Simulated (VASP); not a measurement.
# Lu (Im-3m) in VASP: further runs

Runs on Lu. Level: PBE. Tasks: electric field gradients.

All numbers are computed with VASP 6.6.1; they aren't measurements. Logs are shortened: lines on timing, memory, paths and dates and some standing lists are left out, and cuts for length are marked.

## (1) The cell of the first run

The structure is cubic, space group Im-3m (No. 229). The conventional cell has a = 3.900 Å, b = 3.900 Å, c = 3.900 Å, α = 90.00°, β = 90.00°, γ = 90.00°. Lu (site symmetry m-3m) has 14 Lu at 3.38 to 3.90 Å within 4.4 Å.

## (2) Electric field gradients, PBE

File INCAR:

```
  PREC = Accurate
  ENCUT = 520
  EDIFF = 1E-8
  ISMEAR = -1
  SIGMA = 0.08
  LREAL = False
  LASPH = True
  NELM = 60
  ALGO = Normal
  ISIF = 2
  LWAVE = False
  LCHARG = False
  GGA = PE
  LEFG = True
  NBANDS = 18
```

File KPOINTS:

```
Automatic mesh
0
Gamma
  15 15 15
```

File POSCAR:

```
Lu
1.0
   -1.9499656895      1.9499656895      1.9499656895
    1.9499656895     -1.9499656895      1.9499656895
    1.9499656895      1.9499656895     -1.9499656895
Lu
1
Direct
    0.0000000000      0.0000000000      0.0000000000
```

Potentials or basis: VASP PAW PBE potentials, release 64 (Lu).

On the command line:

```
$ cat potpaw_PBE.64/Lu/POTCAR > POTCAR
$ mpirun -np 1 vasp_std > vasp.out
```

OUTCAR:

```text
PREC = Accurate
   ENCUT = 520
   EDIFF = 1E-8
   ISMEAR = -1
   LREAL = False
   LASPH = True
   NELM = 60
   ISIF = 2
   GGA = PE

 ion  position               nearest neighbor table
   1  0.000  0.000  0.000-

  LATTYP: Found a body centered cubic cell.
 ALAT       =     3.8999313790

  Lattice vectors:

 A1 = (  -1.9499656895,   1.9499656895,   1.9499656895)
 A2 = (   1.9499656895,  -1.9499656895,   1.9499656895)
 A3 = (   1.9499656895,   1.9499656895,  -1.9499656895)

Analysis of symmetry for initial positions (statically):
=====================================================================
 Subroutine PRICEL returns:
 Original cell was already a primitive cell.

 Routine SETGRP: Setting up the symmetry group for a
 body centered cubic supercell.

 Subroutine GETGRP returns: Found 48 space group operations
 (whereof 48 operations were pure point group operations)
 out of a pool of 48 trial point group operations.

The static configuration has the point symmetry O_h .

Analysis of symmetry for dynamics (positions and initial velocities):
=====================================================================
 Subroutine PRICEL returns:
 Original cell was already a primitive cell.

 Routine SETGRP: Setting up the symmetry group for a
 body centered cubic supercell.

 Subroutine GETGRP returns: Found 48 space group operations
 (whereof 48 operations were pure point group operations)
 out of a pool of 48 trial point group operations.

The dynamic configuration has the point symmetry O_h .

 Subroutine INISYM returns: Found 48 space group operations
 (whereof 48 operations are pure point group operations),
 and found     1 'primitive' translations

----------------------------------------------------------------------------------------

                                     Primitive cell

  volume of cell :      29.6579

  direct lattice vectors                    reciprocal lattice vectors
    -1.949965689  1.949965689  1.949965689     0.000000000  0.256414768  0.256414768
     1.949965689 -1.949965689  1.949965689     0.256414768  0.000000000  0.256414768
     1.949965689  1.949965689 -1.949965689     0.256414768  0.256414768  0.000000000

  length of vectors
     3.377439647  3.377439647  3.377439647     0.362625243  0.362625243  0.362625243

  position of ions in fractional coordinates (direct lattice)
     0.000000000  0.000000000  0.000000000

  ion indices of the primitive-cell ions
   primitive index   ion index
                 1           1

----------------------------------------------------------------------------------------

 KPOINTS: Automatic mesh

Automatic generation of k-mesh.
 Grid dimensions read from file:
 generate k-points for:   15   15   15

 Generating k-lattice:

  Cartesian coordinates                     Fractional coordinates (reciprocal lattice)
     0.000000000  0.017094318  0.017094318     0.066666667  0.000000000  0.000000000
     0.017094318  0.000000000  0.017094318     0.000000000  0.066666667  0.000000000
     0.017094318  0.017094318  0.000000000     0.000000000  0.000000000  0.066666667

  Length of vectors
     0.024175016  0.024175016  0.024175016

  Shift w.r.t. Gamma in fractional coordinates (k-lattice)
     0.000000000  0.000000000  0.000000000

 Subroutine IBZKPT returns following result:
 ===========================================

 Found    120 irreducible k-points:

 Following reciprocal coordinates:
            Coordinates               Weight
  0.000000  0.000000  0.000000      1.000000
  0.066667  0.000000  0.000000     12.000000
  0.133333  0.000000  0.000000     12.000000
  0.200000  0.000000  0.000000     12.000000
  0.266667  0.000000  0.000000     12.000000
  0.333333  0.000000  0.000000     12.000000
[... 16 lines left out ...]
  0.333333  0.200000  0.000000     48.000000
  0.400000  0.200000  0.000000     24.000000
 [... further k-points ...]
   k-points           NKPTS =    120   k-points in BZ     NKDIM =    120   number of bands    NBANDS=     18
   number of dos      NEDOS =    301   number of ions     NIONS =      1
   total plane-waves  NPLWV =  21952
   dimension x,y,z NGX =    28 NGY =   28 NGZ =   28
   dimension x,y,z NGXF=    56 NGYF=   56 NGZF=   56
   ions per type =               1
   NGX,Y,Z   is equivalent  to a cutoff of  13.78, 13.78, 13.78 a.u.
   NGXF,Y,Z  is equivalent  to a cutoff of  27.56, 27.56, 27.56 a.u.
 SYSTEM =  unknown system
   PREC   = accura    normal or accurate (medium, high low for compatibility)
   ISTART =      0    job   : 0-new  1-cont  2-samecut
   ICHARG =      2    charge: 1-file 2-atom 10-const
   ISPIN  =      1    spin polarized calculation?
   LNONCOLLINEAR =      F non collinear calculations
   LSORBIT =      F    spin-orbit coupling
   LASPH  =      T    aspherical Exc in radial PAW
   ENCUT  =  520.0 eV  38.22 Ry    6.18 a.u.   6.28  6.28  6.28*2*pi/ulx,y,z
   NELM   =     60;   NELMIN=  2; NELMDL= -5     # of ELM steps
   EDIFF  = 0.1E-07   stopping-criterion for ELM
   LREAL  =      F    real-space projection
   EDIFFG = 0.1E-06   stopping-criterion for IOM
   NSW    =      0    number of steps for IOM
   IBRION =     -1    ionic relax: 0-MD 1-quasi-New 2-CG
   NFREE  =      0    steps in history (QN), initial steepest desc. (CG)
   ISIF   =      2    stress and relaxation
   ISYM   =      2    0-nonsym 1-usesym 2-fastsym
   POTIM  = 0.5000    time-step for ionic-motion
   TEBEG  =    0.0;   TEEND  =   0.0 temperature during run
   PSTRESS=    0.0 pullay stress
   NELECT =      25.0000    total number of electrons
   NUPDOWN=      -1.0000    fix difference up-down
   EMIN   =  10.00;   EMAX   =-10.00  energy-range for DOS
   EFERMI =   0.00;   METHOD = LEGACY
   ISMEAR =    -1;   SIGMA  =   0.08  broadening in eV -4-tet -1-fermi 0-gaus
   EFERMI_NEDOS =   21; number of points for ismear=-14 and -15
   IALGO  =     38    algorithm
   IMIX   =      4    mixing-type and parameters
     AMIX     =   0.40;   BMIX     =  1.00
     AMIX_MAG =   1.60;   BMIX_MAG =  1.00
  volume/ion in A,a.u.               =      29.66       200.14
  Fermi-wavevector in a.u.,A,eV,Ry     =   1.546469  2.922403 32.539233  2.391566
  Thomas-Fermi vector in A             =   2.651701
   LORBIT       =      0    0 simple, 1 ext, 2 COOP (PROOUT), +10 PAW based schemes
   GGA     = PE    functional components
   LHFCALC =     F    Hartree Fock is set to
   AEXX    =    0.0000 exact exchange contribution
   IVDW    =     0    specifies the selected vdW correction
   LEPSILON=     F    determine dielectric tensor
   LRPA    =     F    only Hartree local field effects (RPA)
 non-spin polarized calculation
  energy-cutoff  :      520.00
  volume of cell :       29.66
 maximum number of plane-waves:       811
 NGX is ok and might be reduce to    28
   NGX = 13   NGY = 13   NGZ = 13

 number of electron      24.9999994 magnetization

 Free energy of the ion-electron system (eV)
  ---------------------------------------------------
  ext. energy  EPLUGINS =         0.00000000
  ---------------------------------------------------
  free energy    TOTEN  =        -4.40412469 eV

  energy without entropy =       -4.35697452  energy(sigma->0) =       -4.38054960

 E-fermi :   2.3010     XC(G=0): -10.5861

 val. band max:        2.2946902906   @ k =   0.2667   0.1333   0.1333
 cond. band min:       2.3147660096   @ k =   0.3333   0.1333   0.1333
 fundamental gap:      0.0200757191
 Fermi energy:         2.3009906884

 k-point     1 :       0.0000    0.0000    0.0000
  band No.  band energies     occupation
      1     -54.1385      2.00000
      2     -24.5668      2.00000
      3     -24.5668      2.00000
      4     -24.5668      2.00000
      5      -3.8086      2.00000
      6      -2.8906      2.00000
[... 10 lines left out ...]
     17       6.6076      0.00000
     18      13.8773      0.00000

 k-point     2 :       0.0667    0.0000    0.0000
  band No.  band energies     occupation
      1     -54.1372      2.00000
      2     -24.5880      2.00000
      3     -24.5736      2.00000
      4     -24.5668      2.00000
      5      -3.6806      2.00000
      6      -2.8895      2.00000
[... 10 lines left out ...]
     17       6.6065      0.00000
     18      14.0055      0.00000

 k-point     3 :       0.1333    0.0000    0.0000
  band No.  band energies     occupation
      1     -54.1336      2.00000
      2     -24.6473      2.00000
      3     -24.5927      2.00000
      4     -24.5670      2.00000
      5      -3.3079      2.00000
      6      -2.8866      2.00000
[... 10 lines left out ...]
     17       6.6156      0.00000
     18      14.2732      0.00000

 k-point     4 :       0.2000    0.0000    0.0000
  band No.  band energies     occupation
      1     -54.1283      2.00000
      2     -24.7332      2.00000
      3     -24.6207      2.00000
      4     -24.5671      2.00000
      5      -2.8831      2.00000
      6      -2.8724      2.00000
[... 10 lines left out ...]
     17       6.6630      0.00000
     18      14.2348      0.00000

 k-point     5 :       0.2667    0.0000    0.0000
  band No.  band energies     occupation
      1     -54.1223      2.00000
      2     -24.8299      2.00000
      3     -24.6527      2.00000
      4     -24.5673      2.00000
      5      -2.8806      2.00000
      6      -2.8611      2.00000
[... 10 lines left out ...]
     17       6.7729      0.00000
     18      13.5219      0.00000

 k-point     6 :       0.3333    0.0000    0.0000
  band No.  band energies     occupation
      1     -54.1164      2.00000
      2     -24.9204      2.00000
      3     -24.6830      2.00000
      4     -24.5675      2.00000
      5      -2.8800      2.00000
      6      -2.8551      2.00000
[... 307 lines left out ...]
 k-point    21 :       0.2000    0.2000    0.0000
  band No.  band energies     occupation
      1     -54.1150      2.00000
      2     -24.9047      2.00000
      3     -24.6941      2.00000
      4     -24.6033      2.00000
      5      -2.8694      2.00000
      6      -2.8610      2.00000
[... 10 lines left out ...]
     17       7.6341      0.00000
     18      11.8135      0.00000

 k-point    22 :       0.2667    0.2000    0.0000
  band No.  band energies     occupation
      1     -54.1107      2.00000
      2     -24.9450      2.00000
      3     -24.7368      2.00000
      4     -24.6096      2.00000
      5      -2.8696      2.00000
      6      -2.8666      2.00000
[... 10 lines left out ...]
     17       8.5787      0.00000
     18      10.6930      0.00000

 k-point    23 :       0.3333    0.2000    0.0000
  band No.  band energies     occupation
      1     -54.1078      2.00000
      2     -24.9683      2.00000
      3     -24.7709      2.00000
      4     -24.6125      2.00000
      5      -2.8745      2.00000
      6      -2.8667      2.00000
[... 10 lines left out ...]
     17       9.3103      0.00000
     18       9.8775      0.00000

 k-point    24 :       0.4000    0.2000    0.0000
  band No.  band energies     occupation
      1     -54.1068      2.00000
      2     -24.9757      2.00000
      3     -24.7839      2.00000
      4     -24.6133      2.00000
      5      -2.8761      2.00000
      6      -2.8671      2.00000
[... 10 lines left out ...]
     17       9.1216      0.00000
     18      10.0591      0.00000

 [... further k-points ...]
[... 5 lines left out ...]
  --------------------------------------------------------------------------------------
  -------------------------------------------------------------------------------------
  Total        0.0221113      0.0221113      0.0221113     -0.0000000     -0.0000000      0.0000000
  in kB        1.1944924      1.1944924      1.1944924     -0.0000000     -0.0000000      0.0000000
  external PRESSURE =       1.1944924 kB  Pullay stress =       0.0000000 kB

 VOLUME and BASIS-vectors are now :
 -----------------------------------------------------------------------------
  energy-cutoff  :      520.00
  volume of cell :       29.66
      direct lattice vectors                 reciprocal lattice vectors
    -1.949965689  1.949965689  1.949965689     0.000000000  0.256414768  0.256414768
     1.949965689 -1.949965689  1.949965689     0.256414768  0.000000000  0.256414768
     1.949965689  1.949965689 -1.949965689     0.256414768  0.256414768  0.000000000

 POSITION                                       TOTAL-FORCE (eV/Angst)
 -----------------------------------------------------------------------------------
      0.00000      0.00000      0.00000         0.000000      0.000000      0.000000
 -----------------------------------------------------------------------------------
    total drift:                                0.000000      0.000000      0.000000

  FREE ENERGIE OF THE ION-ELECTRON SYSTEM (eV)
  ---------------------------------------------------
  free  energy   TOTEN  =        -4.4041246877 eV

  energy  without entropy=       -4.3569745151  energy(sigma->0) =       -4.38054960

 Electric field gradients (V/A^2)
---------------------------------------------------------------------
 ion       V_xx      V_yy      V_zz      V_xy      V_xz      V_yz
---------------------------------------------------------------------
   1      -0.000    -0.000    -0.000     0.002     0.002     0.002
---------------------------------------------------------------------

 Electric field gradients after diagonalization (V/A^2)
 (convention: |V_zz| > |V_xx| > |V_yy|)
----------------------------------------------------------------------
 ion       V_xx      V_yy      V_zz     asymmetry (V_yy - V_xx)/ V_zz
----------------------------------------------------------------------
   1      -0.002    -0.002     0.004       0.000
----------------------------------------------------------------------

           NMR quadrupolar parameters

 Cq : quadrupolar parameter    Cq=e*Q*V_zz/h
 eta: asymmetry parameters     (V_yy - V_xx)/ V_zz
 Q  : nuclear electric quadrupole moment in mb (millibarn)
----------------------------------------------------------------------
 ion       Cq(MHz)       eta       Q (mb)
----------------------------------------------------------------------
   1       0.000       0.000       1.000
----------------------------------------------------------------------
```

Run time: 1.9 min. Hardware: 1 thread of AMD EPYC 7R13, shared host; peak memory 0.19 GiB.

What came out:

```yaml
Free_energy: -4.4041 eV
Pressure: 0.1 GPa
```

Levels at points of the mesh, in eV from the Fermi level:
```csv
k point,band 9,band 10,band 11,band 12,band 13,band 14,band 15,band 16
"(0.00, 0.00, 0.00)",-5.10,-5.10,-5.10,-5.09,2.11,2.11,2.11,4.31
```

Caveat: without QUAD_EFG the Cq values of the log hold for a quadrupole moment of 1 mb, not for the nuclei; spin-orbit coupling is left out, which moves the levels of the heavy elements.

## (3) Electric field gradients, PBE (volume scaled by 1.02)

File INCAR:

```
SYSTEM = Lu
PREC = Accurate ; ENCUT = 520
EDIFF = 1E-8 ; ISMEAR = -1
SIGMA = 0.08 ; LREAL = .FALSE.
LASPH = .TRUE. ; NELM = 60
ALGO = Normal ; ISIF = 2
LWAVE = .FALSE. ; LCHARG = .FALSE.
GGA = PE ; LEFG = .TRUE.
NBANDS = 18
```

File KPOINTS:

```
regular mesh
0
G
  15 15 15
  0 0 0
```

File POSCAR:

```
Lu
1.0
   -1.9628797460      1.9628797460      1.9628797460
    1.9628797460     -1.9628797460      1.9628797460
    1.9628797460      1.9628797460     -1.9628797460
Lu
1
Direct
    0.0000000000      0.0000000000      0.0000000000
```

Potentials or basis: VASP PAW PBE potentials, release 64 (Lu).

On the command line:

```
$ cat potpaw_PBE.64/Lu/POTCAR > POTCAR
$ mpirun -np 1 vasp_std > vasp.out
```

OUTCAR:

```text
SYSTEM = Lu
   PREC = Accurate
   ENCUT = 520
   EDIFF = 1E-8
   ISMEAR = -1
   LREAL = .FALSE.
   LASPH = .TRUE.
   NELM = 60
   ISIF = 2
   GGA = PE

 ion  position               nearest neighbor table
   1  0.000  0.000  0.000-

  LATTYP: Found a body centered cubic cell.
 ALAT       =     3.9257594920

  Lattice vectors:

 A1 = (  -1.9628797460,   1.9628797460,   1.9628797460)
 A2 = (   1.9628797460,  -1.9628797460,   1.9628797460)
 A3 = (   1.9628797460,   1.9628797460,  -1.9628797460)

[... 708 lines left out ...]
    total drift:                                0.000000      0.000000      0.000000

  FREE ENERGIE OF THE ION-ELECTRON SYSTEM (eV)
  ---------------------------------------------------
  free  energy   TOTEN  =        -4.4032148594 eV

  energy  without entropy=       -4.3553395433  energy(sigma->0) =       -4.37927720

 Electric field gradients (V/A^2)
---------------------------------------------------------------------
 ion       V_xx      V_yy      V_zz      V_xy      V_xz      V_yz
---------------------------------------------------------------------
   1      -0.000    -0.000    -0.000     0.002     0.002     0.002
---------------------------------------------------------------------

 Electric field gradients after diagonalization (V/A^2)
 (convention: |V_zz| > |V_xx| > |V_yy|)
----------------------------------------------------------------------
 ion       V_xx      V_yy      V_zz     asymmetry (V_yy - V_xx)/ V_zz
----------------------------------------------------------------------
   1      -0.002    -0.002     0.003       0.000
----------------------------------------------------------------------

           NMR quadrupolar parameters

 Cq : quadrupolar parameter    Cq=e*Q*V_zz/h
 eta: asymmetry parameters     (V_yy - V_xx)/ V_zz
 Q  : nuclear electric quadrupole moment in mb (millibarn)
----------------------------------------------------------------------
 ion       Cq(MHz)       eta       Q (mb)
----------------------------------------------------------------------
   1       0.000       0.000       1.000
----------------------------------------------------------------------
```

stdout:

```text
POSCAR found type information on POSCAR Lu
 POSCAR found :  1 types and       1 ions
 scaLAPACK will be used
 LDA part: xc-table for (Slater+PW92), standard interpolation
 POSCAR, INCAR and KPOINTS ok, starting setup
 FFT: planning ... GRIDC
 FFT: planning ... GRID_SOFT
 FFT: planning ... GRID
 WAVECAR not read
 entering main loop
ion   1
```

It took 1.9 min on 1 thread of AMD EPYC 7R13, shared host; peak memory 0.19 GiB.

Results:

```yaml
Free_energy: -4.4032 eV
Pressure: -0.7 GPa
```

Levels at points of the mesh, in eV from the Fermi level:
```
           k point  band 9  band 10  band 11  band 12  band 13  band 14  band 15  band 16
(0.00, 0.00, 0.00)   -5.14    -5.14    -5.14    -5.12     2.09     2.09     2.09     4.24
```

Caveat: without QUAD_EFG the Cq values of the log hold for a quadrupole moment of 1 mb, not for the nuclei; spin-orbit coupling is left out, which moves the levels of the heavy elements.
